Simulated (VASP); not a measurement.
# Zr2SbH (P-6m2) in VASP: further runs, part 2 of 2

VASP 6.6.1.

## (3) Relaxation of cell and atoms, PBE

This run uses another cell than the first one, of 21.47 Å³/atom.

INCAR reads:

```
ALGO     = Normal         # electronic algorithm
EDIFF    = 1E-6           # SCF threshold, eV
EDIFFG   = -0.04          # ionic threshold
ENCUT    = 600            # plane-wave cutoff, eV
GGA      = PE             # functional
IBRION   = 2              # ionic algorithm
ISIF     = 3              # what is computed and relaxed
ISMEAR   = 0              # smearing method
LASPH    = True           # aspherical terms in the spheres
LCHARG   = False          # write CHGCAR
LREAL    = False          # projectors in reciprocal space
LWAVE    = False          # write WAVECAR
NELM     = 60             # most SCF steps
NSW      = 90             # ionic steps
PREC     = Accurate       # precision mode
SIGMA    = 0.1            # smearing width, eV
```

KPOINTS reads:

```
k-points
0
Gamma
  6 6 4
```

POSCAR reads:

```
Zr2SbH
1.0
    3.9992805800      0.0000000000      0.0000000000
   -1.9996402900      3.4634785800      0.0000000000
    0.0000000000      0.0000000000      6.1988848900
Zr Sb H
2 1 1
Direct
    0.0000000000      0.0000000000      0.7500000000
    0.0000000000      0.0000000000      0.2500000000
    0.6666666700      0.3333333300      0.5000000000
    0.3333333300      0.6666666700      0.0000000000
```

Potentials or basis: VASP PAW PBE potentials, release 64 (Zr_sv, Sb, H).

Launch:

```
cat potpaw_PBE.64/Zr_sv/POTCAR potpaw_PBE.64/Sb/POTCAR potpaw_PBE.64/H/POTCAR > POTCAR
mpirun -np 1 vasp_std > vasp.out
```

OUTCAR:

```text
EDIFF = 1E-6
   EDIFFG = -0.04
   ENCUT = 600
   GGA = PE
   IBRION = 2
   ISIF = 3
   ISMEAR = 0
   LASPH = True
   LREAL = False
   NELM = 60
   NSW = 90
   PREC = Accurate

 ion  position               nearest neighbor table
   1  0.000  0.000  0.750-   3 2.78   3 2.78   3 2.78   2 3.10   2 3.10
   2  0.000  0.000  0.250-   3 2.78   3 2.78   3 2.78   1 3.10   1 3.10
   3  0.667  0.333  0.500-   1 2.78   2 2.78   1 2.78   2 2.78   1 2.78   2 2.78
   4  0.333  0.667  0.000-

  LATTYP: Found a hexagonal cell.
 ALAT       =     3.9992805800
 C/A-ratio  =     1.5499999977

  Lattice vectors:

 A1 = (   3.9992805800,   0.0000000000,   0.0000000000)
 A2 = (  -1.9996402900,   3.4634785800,   0.0000000000)
 A3 = (   0.0000000000,   0.0000000000,   6.1988848900)

Analysis of symmetry for initial positions (statically):
=====================================================================
 Subroutine PRICEL returns:
 Original cell was already a primitive cell.

 Routine SETGRP: Setting up the symmetry group for a
 hexagonal supercell.

 Subroutine GETGRP returns: Found 12 space group operations
 (whereof 12 operations were pure point group operations)
 out of a pool of 24 trial point group operations.

The static configuration has the point symmetry D_3h.

Analysis of symmetry for dynamics (positions and initial velocities):
=====================================================================
 Subroutine PRICEL returns:
 Original cell was already a primitive cell.

 Routine SETGRP: Setting up the symmetry group for a
 hexagonal supercell.

 Subroutine GETGRP returns: Found 12 space group operations
 (whereof 12 operations were pure point group operations)
 out of a pool of 24 trial point group operations.

The dynamic configuration has the point symmetry D_3h.

 Subroutine INISYM returns: Found 12 space group operations
 (whereof 12 operations are pure point group operations),
[... 108 lines left out ...]
   NUPDOWN=      -1.0000    fix difference up-down
   EMIN   =  10.00;   EMAX   =-10.00  energy-range for DOS
   EFERMI =   0.00;   METHOD = LEGACY
   ISMEAR =     0;   SIGMA  =   0.10  broadening in eV -4-tet -1-fermi 0-gaus
   EFERMI_NEDOS =   21; number of points for ismear=-14 and -15
   IALGO  =     38    algorithm
   IMIX   =      4    mixing-type and parameters
     AMIX     =   0.40;   BMIX     =  1.00
     AMIX_MAG =   1.60;   BMIX_MAG =  1.00
  volume/ion in A,a.u.               =      21.47       144.86
  Fermi-wavevector in a.u.,A,eV,Ry     =   1.153044  2.178937 18.089092  1.329511
  Thomas-Fermi vector in A             =   2.289691
   LORBIT       =      0    0 simple, 1 ext, 2 COOP (PROOUT), +10 PAW based schemes
   GGA     = PE    functional components
   LHFCALC =     F    Hartree Fock is set to
   AEXX    =    0.0000 exact exchange contribution
   IVDW    =     0    specifies the selected vdW correction
   LEPSILON=     F    determine dielectric tensor
   LRPA    =     F    only Hartree local field effects (RPA)
 conjugate gradient relaxation of ions
 non-spin polarized calculation
 Gauss-broadening in eV      SIGMA  =   0.10
  energy-cutoff  :      600.00
  volume of cell :       85.86
 maximum number of plane-waves:      2904
 NGX is ok and might be reduce to    32

--------------------------------------- Ionic step        1  -------------------------------------------

 number of electron      30.0000001 magnetization

 Free energy of the ion-electron system (eV)
  ---------------------------------------------------
  ext. energy  EPLUGINS =         0.00000000
  ---------------------------------------------------
  free energy    TOTEN  =       -23.72847771 eV

  energy without entropy =      -23.71631313  energy(sigma->0) =      -23.72239542

------------------------ aborting loop because EDIFF is reached ----------------------------------------

  FORCE on cell =-STRESS in cart. coord.  units (eV):
  Direction    XX          YY          ZZ          XY          YZ          ZX
  --------------------------------------------------------------------------------------
  -------------------------------------------------------------------------------------
  Total        0.0562139      0.0562139      3.4511606      0.0000000      0.0000000      0.0000000
  in kB        1.0489300      1.0489300     64.3973213      0.0000000      0.0000000      0.0000000
  external PRESSURE =      22.1650605 kB  Pullay stress =       0.0000000 kB
[... 1024 lines left out ...]
      6     -16.9784      2.00000
[... 11 lines left out ...]
     18      11.0016      0.00000
     19      13.0212      0.00000

[... ionic steps 4 to 10 ...]

--------------------------------------- Ionic step       11  -------------------------------------------

 number of electron      29.9999999 magnetization

------------------------ aborting loop because EDIFF is reached ----------------------------------------
[... 71 lines left out ...]
--------------------------------------- Ionic step       13  -------------------------------------------

 number of electron      29.9999997 magnetization

 Free energy of the ion-electron system (eV)
  ---------------------------------------------------
  ext. energy  EPLUGINS =         0.00000000
  ---------------------------------------------------
  free energy    TOTEN  =       -25.31712121 eV

  energy without entropy =      -25.29741515  energy(sigma->0) =      -25.30726818

 E-fermi :   9.7034     XC(G=0): -11.1029

 val. band max:        9.6965074057   @ k =   0.5000  -0.0000   0.0000
 cond. band min:       9.7571910697   @ k =   0.3333   0.3333   0.2500
 fundamental gap:      0.0606836640
 Fermi energy:         9.7034017071
[... 491 lines left out ...]
  FREE ENERGIE OF THE ION-ELECTRON SYSTEM (eV)
  ---------------------------------------------------
  free  energy   TOTEN  =       -25.3171212083 eV

  energy  without entropy=      -25.2974151452  energy(sigma->0) =      -25.30726818

 reached required accuracy - stopping structural energy minimisation
```

OSZICAR:

```text
N       E                     dE             d eps       ncg     rms          rms(c)
DAV:   1     0.287475438715E+03    0.28748E+03   -0.16022E+04   798   0.163E+03
DAV:   2     0.972003714405E+00   -0.28650E+03   -0.28126E+03   904   0.414E+02
[... 136 lines left out ...]
       N       E                     dE             d eps       ncg     rms          rms(c)
DAV:   1    -0.253210678000E+02   -0.48028E-02   -0.26836E-01   798   0.474E+00    0.415E-01
DAV:   2    -0.253176727702E+02    0.33950E-02   -0.12291E-02   889   0.854E-01    0.146E-01
DAV:   3    -0.253171108524E+02    0.56192E-03   -0.18460E-03  1081   0.311E-01    0.658E-02
DAV:   4    -0.253171250657E+02   -0.14213E-04   -0.21437E-04  1141   0.840E-02    0.267E-02
DAV:   5    -0.253171213189E+02    0.37469E-05   -0.50472E-05  1069   0.428E-02    0.190E-02
DAV:   6    -0.253171212083E+02    0.11056E-06   -0.93343E-06  1044   0.199E-02
  13 F= -.25317121E+02 E0= -.25307268E+02  d E =-.855891E-03
```

CONTCAR:

```text
Zr2SbH
   1.00000000000000
     3.2580297043120230   -0.0000000000000000    0.0000000000000000
    -1.6290148521560115    2.8215364906192608    0.0000000000000000
     0.0000000000000000    0.0000000000000000    7.7199444712422691
  Zr              Sb              H
     2     1     1
Direct
     0.0000000000000000    0.0000000000000000    0.8081396684006434
     0.0000000000000000    0.0000000000000000    0.1918603315993566
     0.6666666699999979    0.3333333300000021    0.5000000000000000
     0.3333333300000021    0.6666666699999979    1.0000000000000000

  0.00000000E+00  0.00000000E+00  0.00000000E+00
  0.00000000E+00  0.00000000E+00  0.00000000E+00
  0.00000000E+00  0.00000000E+00  0.00000000E+00
  0.00000000E+00  0.00000000E+00  0.00000000E+00
```

Wall time 3.7 min (1 thread of AMD EPYC 9R45 (Zen 5), shared host); peak memory 0.23 GiB.

What came out:

- Free energy: -25.3171 eV
- Relaxed volume: 17.74 Å³/atom
- Relaxed cell: a = 3.258 Å, b = 3.258 Å, c = 7.720 Å, α = 90.00°, β = 90.00°, γ = 120.00°
- Space group after relaxing (to 0.1 Å): P-6m2 (No. 187)
- Energy gained by relaxing: 397.2 meV/atom
- Ionic steps: 13
- Pressure after relaxing: 0.0 GPa
- Largest force after relaxing: 0.008 eV/Å
- Band gap on the k mesh: zero (bands 15 and 16 overlap by 1.19 eV)

Forces in eV/Å, atoms in the order of the input:
```
Zr   0.000  0.000  0.008
Zr   0.000  0.000 -0.008
Sb   0.000  0.000  0.000
H    0.000  0.000  0.000
```

Step by step:
| step | energy change (eV) | largest force (eV/Å) | pressure (GPa) | volume (Å³) |
| --- | --- | --- | --- | --- |
| 1 | 0.0000 | 2.2544 | 2.22 | 85.86 |
| 2 | -0.3293 | 0.4331 | -5.21 | 89.56 |
| 3 | -0.3387 | 0.2498 | -6.28 | 90.32 |
| 4 | -0.6803 | 0.0073 | -5.39 | 85.74 |
| 5 | -1.1954 | 1.0657 | 0.74 | 72.11 |
| 6 | -1.4514 | 0.4519 | 1.50 | 70.52 |
| 7 | -0.8740 | 0.3555 | 12.45 | 64.86 |
| 8 | -1.5526 | 0.0393 | 2.57 | 69.45 |
| 9 | -1.5580 | 0.1854 | 3.85 | 68.52 |
| 10 | -1.5654 | 0.1133 | 3.34 | 68.86 |
| 11 | -1.5735 | 0.0471 | -2.12 | 72.52 |
| 12 | -1.5878 | 0.0682 | 0.18 | 70.85 |
| 13 | -1.5886 | 0.0077 | 0.00 | 70.97 |

Final structure:
```
Zr Sb H
1.0
     3.25803    0.00000    0.00000
    -1.62901    2.82154    0.00000
     0.00000    0.00000    7.71994
Zr Sb H
2 1 1
Direct
  0.00000 0.00000 0.80814
  0.00000 0.00000 0.19186
  0.66667 0.33333 0.50000
  0.33333 0.66667 0.00000
```

Caveat: the volume moved by over 15 % at a fixed basis, so the end points are rough; spin-orbit coupling is left out, which moves the levels of the heavy elements.

## (4) Single point, PBE

INCAR reads:

```
SYSTEM = Zr2SbH
  PREC = Accurate
  ENCUT = 520
  EDIFF = 1E-6
  ISMEAR = 0
  SIGMA = 0.1
  LREAL = .FALSE.
  LASPH = .TRUE.
  NELM = 80
  ALGO = Normal
  ISIF = 2
  LWAVE = .FALSE.
  LCHARG = .TRUE.
  GGA = PE
  LELF = .TRUE.
  LVHAR = .TRUE.
  NBANDS = 23
```

KPOINTS reads:

```
regular mesh
0
G
  18 18 6
  0 0 0
```

POSCAR reads:

```
Zr2SbH
1.0
    3.2652511865      0.0000000000      0.0000000000
   -1.6326255933      2.8277904773      0.0000000000
    0.0000000000      0.0000000000      7.6717453125
Zr Sb H
2 1 1
Direct
    0.0000000000      0.0000000000      0.8093473581
    0.0000000000      0.0000000000      0.1906526419
    0.6666666667      0.3333333333      0.5000000000
    0.3333333333      0.6666666667      0.0000000000
```

Launch:

```
cat potpaw_PBE.64/Zr_sv/POTCAR potpaw_PBE.64/Sb/POTCAR potpaw_PBE.64/H/POTCAR > POTCAR
mpirun -np 1 vasp_std > vasp.out
```

Wall time 2 min (1 thread of AMD EPYC 9R45 (Zen 5), shared host); peak memory 0.33 GiB.

It converged, with:

| Quantity | Value |
| --- | --- |
| Free energy | -25.3351 eV |
| Pressure | 0.0 GPa |
| Largest force | 0.006 eV/Å |
| Band gap on the k mesh | zero (bands 15 and 16 overlap by 1.19 eV) |

Forces in eV/Å, atoms in the order of the input:
```
Zr   0.000  0.000 -0.006
Zr   0.000  0.000  0.006
Sb   0.000  0.000  0.000
H    0.000  0.000  0.000
```

Levels at points of the mesh, in eV from the Fermi level:
```tsv
k point	band 13	band 14	band 15	band 16	band 17	band 18
(0.00, 0.00, 0.00)	-1.15	0.45	0.45	1.13	1.13	1.88
(0.50, 0.00, 0.00)	-2.16	-1.56	-0.17	0.08	1.88	2.76
(0.00, 0.00, 0.50)	-1.39	0.66	0.66	0.87	0.87	2.10
(0.50, 0.00, 0.50)	-2.54	-1.57	-0.50	0.34	1.07	2.19
```

Caveat: spin-orbit coupling is left out, which moves the levels of the heavy elements.

## (5) Summary

| task | cell | k mesh | cutoff (eV) | gap on the mesh (eV) | pressure (GPa) | largest force (eV/Å) |
| --- | --- | --- | --- | --- | --- | --- |
| single point | a = 3.258, b = 3.258, c = 7.707 Å, angles 90.0, 90.0, 120.0°, 4 atoms, atomic positions A | 6 × 6 × 4 | 520 | none | 0.2 | - |
| relaxation of cell and atoms | relaxed from a = 3.999, b = 3.999, c = 6.199 Å, angles 90.0, 90.0, 120.0°, 4 atoms, atomic positions B | 6 × 6 × 4 | 600 | none | 0.0 | 0.01 |
| single point | a = 3.265, b = 3.265, c = 7.672 Å, angles 90.0, 90.0, 120.0°, 4 atoms, atomic positions C | 18 × 18 × 6 | 520 | none | 0.0 | 0.01 |

Alike in all rows: level PBE; potentials or basis VASP PAW PBE potentials, release 64 (Zr_sv, Sb, H); no spin polarisation; smearing gaussian 0.1 eV.

Caveats: some runs use coarse meshes; spin-orbit coupling is left out, which moves the levels of the heavy elements; the volume moved by over 15 % at a fixed basis, so the end points are rough (at least some runs).

Absolute energies hang on the potentials; compare differences alone.

The gap in the log of VASP goes by the Fermi energy; the results here count the filled bands.